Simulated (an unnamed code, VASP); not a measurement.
## Two plane-wave programs on SnPb3O4

Contents of INCAR:

```
SYSTEM = SnPb3O4
PREC = Accurate
ENCUT = 520
EDIFF = 1E-7
ISMEAR = 0
SIGMA = 0.02
LREAL = .FALSE.
LASPH = .TRUE.
NELM = 100
ALGO = Normal
ISIF = 2
LWAVE = .FALSE.
LCHARG = .FALSE.
GGA = PE
NBANDS = 50
```

The input KPOINTS:

```
Automatic mesh
0
G
  8 8 8
  0 0 0
```

Contents of POSCAR:

```
SnPb3O4
1.0
   -2.8305158839      2.8305158839      5.4196776375
    2.8305158839     -2.8305158839      5.4196776375
    2.8305158839      2.8305158839     -5.4196776375
Sn Pb O
1 3 4
Direct
    0.8505703064      0.8505703064      0.0000000000
    0.6381622794      0.1381622794      0.5000000000
    0.1381622794      0.6381622794      0.5000000000
    0.3627137093      0.3627137093      0.0000000000
    0.9971774937      0.9971774937      0.4891592746
    0.5080182191      0.5080182191      0.5108407254
    0.9971774937      0.5080182191      0.0000000000
    0.5080182191      0.9971774937      0.0000000000
```

Input for the unnamed code:

```yaml
crystal:
  lattice:
    - [-2.8305158839, 2.8305158839, 5.4196776375]
    - [2.8305158839, -2.8305158839, 5.4196776375]
    - [2.8305158839, 2.8305158839, -5.4196776375]
  atoms:
    - { symbol: Sn, position: [0.8505703064, 0.8505703064, 0.0] }
    - { symbol: Pb, position: [0.6381622794, 0.1381622794, 0.5] }
    - { symbol: Pb, position: [0.1381622794, 0.6381622794, 0.5] }
    - { symbol: Pb, position: [0.3627137093, 0.3627137093, 0.0] }
    - { symbol: O, position: [0.9971774937, 0.9971774937, 0.4891592746] }
    - { symbol: O, position: [0.5080182191, 0.5080182191, 0.5108407254] }
    - { symbol: O, position: [0.9971774937, 0.5080182191, 0.0] }
    - { symbol: O, position: [0.5080182191, 0.9971774937, 0.0] }
basis:
  ecutwfc: 420
kpoints:
  mp_grid: { grid: [8, 8, 8] }
  band_path:
    path:
      - [[0.0, 0.0, 0.0], [0.0, 0.0, 0.5], [0.25, 0.25, 0.25], [0.0, 0.5, 0.0], [0.0, 0.0, 0.0], [0.5, 0.5, -0.5], [0.31819057, 0.68180943, -0.31819057]]
      - [[-0.31819057, 0.31819057, 0.31819057], [0.0, 0.0, 0.0]]
      - [[0.0, 0.0, 0.5], [-0.13638113, 0.13638113, 0.5]]
      - [[0.5, 0.5, -0.13638113], [0.5, 0.5, -0.5]]
    npoints: 14
hamiltonian:
  xc: pbe
scf:
  occupations: { method: gaussian, width: 0.02 }
  n_extra_bands: 20
output:
  forces: true
  stress: true
  eigenvalues: true
  populations: true
  dos: { projected: true, de: 0.02, nscf_kmesh: { grid: [12, 12, 12] } }
  bader: true
```

Alike in both runs: task single point; functional PBE; k mesh 8 × 8 × 8; occupations gaussian, width 0.02 eV; no spin polarisation.

|  | VASP | unnamed code |
| --- | --- | --- |
| version | VASP 6.6.1 | unnamed code |
| potentials or method | VASP PAW PBE potentials, release 64 (Sn_d, Pb_d, O) | scalar-relativistic, plane waves, PAW |
| plane-wave cutoff (eV) | 520 | 420 |
| valence electrons in the cell | 80 | 80 |

```csv
,VASP,unnamed code,unnamed code less VASP
gap on the k mesh at the Fermi level (eV),1.33,1.33,-0.002
least direct gap on the mesh (eV),1.79,1.81,+0.019
pressure (GPa),0.1,0.0,-0.08
rms of the force components (eV/Å),0.020,0.000,-0.0194
```

Atom by atom the forces differ by 0.020 eV/Å (rms over components).

Neither program's run includes spin-orbit coupling.

Run times:

- unnamed code: 197 s of wall time on 1 thread of an Intel Xeon 6975P-C (Granite Rapids), started by `dft run input.yaml --threads 1 --pin off --max-ram 2560MiB --backend cpu --events-out ev --progress --plain --runs-dir out`.

Each run was timed once on a shared host, so it is rough. A time includes anything else that the run computed. The unnamed code was a development build. These times show the scale of the cost.
